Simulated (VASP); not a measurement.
Input of a VASP 6.6.1 run:

Contents of INCAR:

```
SYSTEM = B3N2Cl
  PREC = Accurate
  ENCUT = 600
  EDIFF = 1E-6
  ISMEAR = 0
  SIGMA = 0.1
  LREAL = .FALSE.
  LASPH = .TRUE.
  NELM = 60
  ALGO = Normal
  ISIF = 3
  LWAVE = .FALSE.
  LCHARG = .FALSE.
  GGA = PE
  IBRION = 2
  NSW = 90
  EDIFFG = -0.04
```

Contents of KPOINTS:

```
Automatic mesh
0
G
  6 6 4
  0 0 0
```

The input POSCAR:

```
B3N2Cl
1.0
    3.4975484837      0.0000000000      0.0000000000
    0.0000000000      3.4975484837      0.0000000000
    0.0000000000      0.0000000000      5.4330331321
B N Cl
3 2 1
Direct
    0.0000000000      0.5000000000      0.8652025411
    0.5000000000      0.0000000000      0.8652025411
    0.0000000000      0.0000000000      0.6119419363
    0.0000000000      0.5000000000      0.6168762340
    0.5000000000      0.0000000000      0.6168762340
    0.5000000000      0.5000000000      0.0494793637
```

Potentials or basis: VASP PAW PBE potentials, release 64 (B, N, Cl).

Run with:

```bash
$ cat potpaw_PBE.64/B/POTCAR potpaw_PBE.64/N/POTCAR potpaw_PBE.64/Cl/POTCAR > POTCAR
$ mpirun -np 1 vasp_std > vasp.out
```

Question: Estimate the band gap on the k mesh.

Answer: Zero (bands 13 and 14 overlap by 1.43 eV).

Question: Predict the relaxed cell.

Answer: a = 3.487 Å, b = 3.487 Å, c = 5.444 Å, α = 90.00°, β = 90.00°, γ = 90.00°.

Question: What does it give for the space group after relaxing (to 0.1 Å)?

Answer: P4mm (No. 99).

Question: Estimate the relaxed volume.

Answer: 11.03 Å³/atom.

The path:
| step | energy change (eV) | largest force (eV/Å) | pressure (GPa) | volume (Å³) |
| --- | --- | --- | --- | --- |
| 1 | 0.0000 | 0.6093 | 0.72 | 66.46 |
| 2 | 0.0873 | 1.7003 | -4.74 | 66.94 |
| 3 | -0.0078 | 0.1759 | -0.65 | 66.56 |
| 4 | -0.0078 | 0.1772 | -0.62 | 66.56 |
| 5 | -0.0104 | 0.0967 | -0.02 | 66.24 |
| 6 | -0.0108 | 0.0563 | 0.26 | 66.08 |
| 7 | -0.0114 | 0.0362 | 0.14 | 66.19 |

Caveat: this functional lacks dispersion, which binds layers or chains, so the pressure and a relaxed spacing across them are unreliable.

Time and hardware: the PBE cell relaxation behind this (6 atoms in its input) took 66 s on one MPI rank of Intel Xeon 6975P-C (Granite Rapids). The host was shared with other jobs, which can slow a run.
